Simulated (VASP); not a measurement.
# H8C5S3O3 in VASP: a series of runs, part 2 of 2

VASP 6.6.1.

## Step 4: Single point, PBE+D3(BJ)

Contents of INCAR:

```
PREC = Accurate
ENCUT = 520
EDIFF = 1E-6
ISMEAR = -1
SIGMA = 0.05
LREAL = Auto
LASPH = T
NELM = 100
ALGO = Normal
ISIF = 2
LWAVE = F
LCHARG = F
GGA = PE
IVDW = 12
NBANDS = 89
```

Contents of KPOINTS:

```
regular mesh
0
Gamma
  1 1 1
```

Contents of POSCAR:

```
H8C5S3O3
1.0
    9.0856030000      0.0000000000      0.0000000000
    0.0000000000      9.0856030000      0.0000000000
    0.0000000000      0.0000000000      9.0856030000
C H O S
10 16 6 6
Direct
    0.6099980376      0.8051309308      0.0186228696
    0.2608302388      0.3243042867      0.6931625782
    0.1823214155      0.8171609523      0.3079817597
    0.9311104612      0.1586906230      0.3715108397
    0.8733927732      0.4589898986      0.9637995409
    0.0247534478      0.0243792294      0.8097866482
    0.3013668988      0.7013843770      0.7524651914
    0.8922137584      0.6481132843      0.5402173086
    0.6073234765      0.1979285249      0.8821538868
    0.4967199205      0.4719554662      0.3444130235
    0.7083514435      0.8485402675     -0.0314453537
    0.6360722563      0.7598505019      0.1238993163
    0.5597867307      0.7180481031     -0.0438606001
    0.5308618481      0.8927750860      0.0176543043
    0.3043826590      0.3458658715      0.8033699029
    0.1449105800      0.2859579051      0.7003057475
    0.3315905395      0.2417120801      0.6422248474
    0.2573742216      0.4225256155      0.6241412925
    0.1981376470      0.8059564126      0.4274785064
    0.0693624848      0.8576645931      0.2926828302
    0.2086707949      0.7162100303      0.2505942644
    0.2559543929      0.9033742725      0.2671699391
    0.8411439505      0.1883199167      0.2906686546
    1.0319623255      0.1932948204      0.3128355928
    0.9255852363      0.0355947756      0.3866116536
    0.9282047653      0.2149224438      0.4786363657
    0.8535261776      0.4431406479      0.8359489183
    0.0534912212     -0.0141652678      0.6887710150
    0.3746806899      0.7165402230      0.6485095155
    0.9858454084      0.5675132405      0.5120958950
    0.6224132840      0.1503257406      0.7655298168
    0.4215900695      0.5431009918      0.2743351212
    0.9129388550      0.5025092996      1.1235247677
   -0.0197345184      0.0581799579      0.9794396696
    0.2044223152      0.6778196230      0.8947892616
    0.7575391529      0.7675219796      0.5671500285
    0.5533149533      0.2411617589      1.0464467796
    0.6101081018      0.3764747370      0.4449897272
```

Potentials or basis: VASP PAW PBE potentials, release 64 (C, H, O, S).

The run is started by

```
> cat potpaw_PBE.64/C/POTCAR potpaw_PBE.64/H/POTCAR potpaw_PBE.64/O/POTCAR potpaw_PBE.64/S/POTCAR > POTCAR
> mpirun -np 1 vasp_gam > vasp.out
```

OUTCAR:

```text
PREC = Accurate
   ENCUT = 520
   EDIFF = 1E-6
   ISMEAR = -1
   LREAL = Auto
   LASPH = T
   NELM = 100
   ISIF = 2
   GGA = PE
   IVDW = 12
 IVDW          = 12

 ion  position               nearest neighbor table
   1  0.610  0.805  0.019-  12 1.07  14 1.07  13 1.08  11 1.08
   2  0.261  0.324  0.693-  17 1.09  18 1.09  15 1.09  16 1.11
   3  0.182  0.817  0.308-  21 1.08  22 1.09  20 1.10  19 1.10
   4  0.931  0.159  0.372-  26 1.10  24 1.11  25 1.13  23 1.13
   5  0.873  0.459  0.964-  27 1.18  33 1.55
   6  0.025  0.024  0.810-  28 1.18  34 1.62
   7  0.301  0.701  0.752-  29 1.16  35 1.58
   8  0.892  0.648  0.540-  30 1.15  36 1.65
   9  0.607  0.198  0.882-  31 1.15  37 1.62
  10  0.497  0.472  0.344-  32 1.14  38 1.63
  11  0.708  0.849  0.969-   1 1.08
  12  0.636  0.760  0.124-   1 1.07
  13  0.560  0.718  0.956-   1 1.08
  14  0.531  0.893  0.018-   1 1.07
  15  0.304  0.346  0.803-   2 1.09
  16  0.145  0.286  0.700-   2 1.11
[... 20 lines left out ...]
  37  0.553  0.241  0.046-   9 1.62
  38  0.610  0.376  0.445-  10 1.63

  LATTYP: Found a simple cubic cell.
 ALAT       =     9.0856030000

  Lattice vectors:

 A1 = (   9.0856030000,   0.0000000000,   0.0000000000)
 A2 = (   0.0000000000,   9.0856030000,   0.0000000000)
 A3 = (   0.0000000000,   0.0000000000,   9.0856030000)

Analysis of symmetry for initial positions (statically):
=====================================================================
 Subroutine PRICEL returns:
 Original cell was already a primitive cell.

 Routine SETGRP: Setting up the symmetry group for a
 simple cubic supercell.

 Subroutine GETGRP returns: Found  1 space group operations
 (whereof  1 operations were pure point group operations)
 out of a pool of 48 trial point group operations.

The static configuration has the point symmetry C_1 .

Analysis of symmetry for dynamics (positions and initial velocities):
=====================================================================
 Subroutine PRICEL returns:
 Original cell was already a primitive cell.

 Routine SETGRP: Setting up the symmetry group for a
 simple cubic supercell.

 Subroutine GETGRP returns: Found  1 space group operations
 (whereof  1 operations were pure point group operations)
 out of a pool of 48 trial point group operations.

The dynamic configuration has the point symmetry C_1 .

 Subroutine INISYM returns: Found  1 space group operations
 (whereof  1 operations are pure point group operations),
 and found     1 'primitive' translations

----------------------------------------------------------------------------------------

                                     Primitive cell

  volume of cell :     750.0000

  direct lattice vectors                    reciprocal lattice vectors
     9.085603000  0.000000000  0.000000000     0.110064241  0.000000000  0.000000000
     0.000000000  9.085603000  0.000000000     0.000000000  0.110064241  0.000000000
     0.000000000  0.000000000  9.085603000     0.000000000  0.000000000  0.110064241

  length of vectors
     9.085603000  9.085603000  9.085603000     0.110064241  0.110064241  0.110064241

  position of ions in fractional coordinates (direct lattice)
     0.609998038  0.805130931  0.018622870
     0.260830239  0.324304287  0.693162578
     0.182321415  0.817160952  0.307981760
     0.931110461  0.158690623  0.371510840
     0.873392773  0.458989899  0.963799541
     0.024753448  0.024379229  0.809786648
[... 30 lines left out ...]
     0.553314953  0.241161759  0.046446780
     0.610108102  0.376474737  0.444989727

  ion indices of the primitive-cell ions
   primitive index   ion index
                 1           1
                 2           2
                 3           3
                 4           4
                 5           5
                 6           6
[... 30 lines left out ...]
                37          37
                38          38

----------------------------------------------------------------------------------------

 KPOINTS: regular mesh

Automatic generation of k-mesh.
 Grid dimensions read from file:
 generate k-points for:    1    1    1

 Generating k-lattice:

  Cartesian coordinates                     Fractional coordinates (reciprocal lattice)
     0.110064241  0.000000000  0.000000000     1.000000000  0.000000000  0.000000000
     0.000000000  0.110064241  0.000000000     0.000000000  1.000000000  0.000000000
     0.000000000  0.000000000  0.110064241     0.000000000  0.000000000  1.000000000

  Length of vectors
     0.110064241  0.110064241  0.110064241

  Shift w.r.t. Gamma in fractional coordinates (k-lattice)
     0.000000000  0.000000000  0.000000000

 Subroutine IBZKPT returns following result:
 ===========================================

 Found      1 irreducible k-points:

 Following reciprocal coordinates:
            Coordinates               Weight
  0.000000  0.000000  0.000000      1.000000
   k-points           NKPTS =      1   k-points in BZ     NKDIM =      1   number of bands    NBANDS=     89
   number of dos      NEDOS =    301   number of ions     NIONS =     38
   total plane-waves  NPLWV = 343000
   dimension x,y,z NGX =    70 NGY =   70 NGZ =   70
   dimension x,y,z NGXF=   140 NGYF=  140 NGZF=  140
   ions per type =              10  16   6   6
   NGX,Y,Z   is equivalent  to a cutoff of  12.81, 12.81, 12.81 a.u.
   NGXF,Y,Z  is equivalent  to a cutoff of  25.62, 25.62, 25.62 a.u.
 SYSTEM =  unknown system
   PREC   = accura    normal or accurate (medium, high low for compatibility)
   ISTART =      0    job   : 0-new  1-cont  2-samecut
   ICHARG =      2    charge: 1-file 2-atom 10-const
   ISPIN  =      1    spin polarized calculation?
   LNONCOLLINEAR =      F non collinear calculations
   LSORBIT =      F    spin-orbit coupling
   LASPH  =      T    aspherical Exc in radial PAW
   ENCUT  =  520.0 eV  38.22 Ry    6.18 a.u.  16.89 16.89 16.89*2*pi/ulx,y,z
   NELM   =    100;   NELMIN=  2; NELMDL= -5     # of ELM steps
   EDIFF  = 0.1E-05   stopping-criterion for ELM
   LREAL  =      T    real-space projection
   EDIFFG = 0.1E-04   stopping-criterion for IOM
   NSW    =      0    number of steps for IOM
   IBRION =     -1    ionic relax: 0-MD 1-quasi-New 2-CG
   NFREE  =      0    steps in history (QN), initial steepest desc. (CG)
   ISIF   =      2    stress and relaxation
   ISYM   =      2    0-nonsym 1-usesym 2-fastsym
   POTIM  = 0.5000    time-step for ionic-motion
   TEBEG  =    0.0;   TEEND  =   0.0 temperature during run
   PSTRESS=    0.0 pullay stress
   NELECT =     128.0000    total number of electrons
   NUPDOWN=      -1.0000    fix difference up-down
   EMIN   =  10.00;   EMAX   =-10.00  energy-range for DOS
   EFERMI =   0.00;   METHOD = LEGACY
   ISMEAR =    -1;   SIGMA  =   0.05  broadening in eV -4-tet -1-fermi 0-gaus
   EFERMI_NEDOS =   21; number of points for ismear=-14 and -15
   IALGO  =     38    algorithm
   IMIX   =      4    mixing-type and parameters
     AMIX     =   0.40;   BMIX     =  1.00
     AMIX_MAG =   1.60;   BMIX_MAG =  1.00
  volume/ion in A,a.u.               =      19.74       133.19
  Fermi-wavevector in a.u.,A,eV,Ry     =   0.908081  1.716024 11.219505  0.824610
  Thomas-Fermi vector in A             =   2.031964
   LORBIT       =      0    0 simple, 1 ext, 2 COOP (PROOUT), +10 PAW based schemes
   GGA     = PE    functional components
   LHFCALC =     F    Hartree Fock is set to
   AEXX    =    0.0000 exact exchange contribution
   IVDW    =    12    specifies the selected vdW correction
   LEPSILON=     F    determine dielectric tensor
   LRPA    =     F    only Hartree local field effects (RPA)
 non-spin polarized calculation
  energy-cutoff  :      520.00
  volume of cell :      750.00
 maximum number of plane-waves:     10099
 NGX is ok and might be reduce to    70
   NGX = 33   NGY = 33   NGZ = 33

 number of electron     128.0000007 magnetization

 Free energy of the ion-electron system (eV)
  ---------------------------------------------------
  ext. energy  EPLUGINS =         0.00000000
  ---------------------------------------------------
  free energy    TOTEN  =      -214.28525190 eV

  energy without entropy =     -214.28525190  energy(sigma->0) =     -214.28525190

 E-fermi :  -2.1421     XC(G=0):  -6.0715

 val. band max:       -3.4362252701   @ k =   0.0000   0.0000   0.0000
 cond. band min:       0.9336938306   @ k =   0.0000   0.0000   0.0000
 fundamental gap:      4.3699191007
 Fermi energy:        -2.1421455172

 k-point     1 :       0.0000    0.0000    0.0000
  band No.  band energies     occupation
      1     -25.7955      2.00000
      2     -25.5767      2.00000
      3     -25.5397      2.00000
      4     -25.1902      2.00000
      5     -25.0090      2.00000
      6     -24.8546      2.00000
[... 68 lines left out ...]
     75       1.6331      0.00000
     76       1.6679      0.00000
 [bands above 76 left out]

------------------------ aborting loop because EDIFF is reached ----------------------------------------

 Edisp (eV)   -1.95059

 E8    (eV) :    -0.5352

  FORCE on cell =-STRESS in cart. coord.  units (eV):
  Direction    XX          YY          ZZ          XY          YZ          ZX
  --------------------------------------------------------------------------------------
  -------------------------------------------------------------------------------------
  Total      -3.13528    -0.99436    -5.96097     1.22313    -0.20488     1.50180
  in kB      -6.69770    -2.12420   -12.73405     2.61289    -0.43766     3.20819
  external pressure =       -7.19 kB  Pullay stress =        0.00 kB

 VOLUME and BASIS-vectors are now :
 -----------------------------------------------------------------------------
  energy-cutoff  :      520.00
  volume of cell :      750.00
      direct lattice vectors                 reciprocal lattice vectors
     9.085603000  0.000000000  0.000000000     0.110064241  0.000000000  0.000000000
     0.000000000  9.085603000  0.000000000     0.000000000  0.110064241  0.000000000
     0.000000000  0.000000000  9.085603000     0.000000000  0.000000000  0.110064241

 POSITION                                       TOTAL-FORCE (eV/Angst)
 -----------------------------------------------------------------------------------
      5.54220      7.31510      0.16920        -0.088311      0.002800     -0.535366
      2.36980      2.94650      6.29780        -0.583441     -0.251056      0.004298
      1.65650      7.42440      2.79820        -0.118468      0.798230      0.490115
      8.45970      1.44180      3.37540        -0.354961     -0.593532     -1.118071
      7.93530      4.17020      8.75670         0.233048      0.593246     -1.337333
      0.22490      0.22150      7.35740        -0.535573     -0.398164      1.419660
[... 30 lines left out ...]
      5.02720      2.19110      0.42200         1.049850     -0.222587     -1.910826
      5.54320      3.42050      4.04300        -1.672635      1.199356     -1.414183
 -----------------------------------------------------------------------------------
    total drift:                               -0.007716      0.000008     -0.005529

  FREE ENERGIE OF THE ION-ELECTRON SYSTEM (eV)
  ---------------------------------------------------
  free  energy   TOTEN  =      -216.2358435566 eV

  energy  without entropy=     -216.2358435566  energy(sigma->0) =     -216.23584356
```

Run time: 3.5 min. Hardware: 1 thread of Intel Xeon Platinum 8375C at 2.90GHz (Ice Lake), shared host; peak memory 0.66 GiB.

Results:

- Free energy: -216.2358 eV
- Pressure: -0.7 GPa
- Largest force: 6.502 eV/Å
- Band gap on the k mesh: 4.37 eV
- Dispersion energy per atom: -0.051 eV

Forces on the atoms (eV/Å):
```
C   -0.088  0.003 -0.535
C   -0.583 -0.251  0.004
C   -0.118  0.798  0.490
C   -0.355 -0.594 -1.118
C    0.233  0.593 -1.337
C   -0.536 -0.398  1.420
C   -1.007 -0.313  1.607
C   -3.974  3.601  0.606
C   -1.887  0.594  3.826
C    4.140 -3.326  3.752
H    0.573 -0.083 -0.428
H    0.020  0.035  1.038
H    0.051 -0.592 -0.647
H   -0.545  0.598  0.587
H   -0.110  0.244  0.023
H    0.525 -0.046  0.075
H   -0.094 -0.172 -0.198
H    0.248  0.186  0.051
H    0.168 -0.134 -0.186
H    0.022 -0.340 -0.270
H   -0.219 -0.365 -0.110
H    0.117  0.073  0.024
H    0.373  0.003  1.098
H    0.056 -0.366  0.319
H    0.267  0.978 -0.013
H   -0.338 -0.014 -0.269
O   -0.172 -0.396  0.669
O   -0.119  0.610  0.959
O    0.571  0.181 -0.881
O    1.527 -1.400 -0.258
O    0.852 -0.423 -1.963
O   -2.484  2.124 -2.309
S   -0.035 -0.159  0.676
S    0.678 -0.229 -2.357
S    0.436  0.189 -0.680
S    2.430 -2.185 -0.340
S    1.050 -0.223 -1.911
S   -1.673  1.199 -1.414
```

Levels at points of the mesh, in eV from the valence-band top:
| k point | band 62 | band 63 | band 64 | band 65 | band 66 | band 67 |
| --- | --- | --- | --- | --- | --- | --- |
| (0.00, 0.00, 0.00) | -0.22 | -0.17 | 0.00 | 4.37 | 4.51 | 4.56 |

Caveat: the k points lie up to 0.69 Å⁻¹ apart; the atoms stand as in a frame of molecular dynamics.

## Step 5: Overview

| cell | gap on the mesh (eV) | pressure (GPa) | largest force (eV/Å) |
| --- | --- | --- | --- |
| as given, atomic positions A | 4.52 | 1.2 | 6.28 |
| as given, atomic positions B | 4.52 | 0.1 | 6.23 |
| as given, atomic positions C | 4.37 | -0.7 | 6.50 |

Alike in all rows: task single point; level PBE+D3(BJ); potentials or basis VASP PAW PBE potentials, release 64 (C, H, O, S); no spin polarisation; k mesh 1 × 1 × 1; cutoff (eV) 520; smearing fermi-dirac 0.05 eV.

Caveats: all runs use coarse meshes; the atoms stand as in a frame of molecular dynamics.

Total energies depend on the potentials used, so only differences within one code and one set of settings carry meaning.
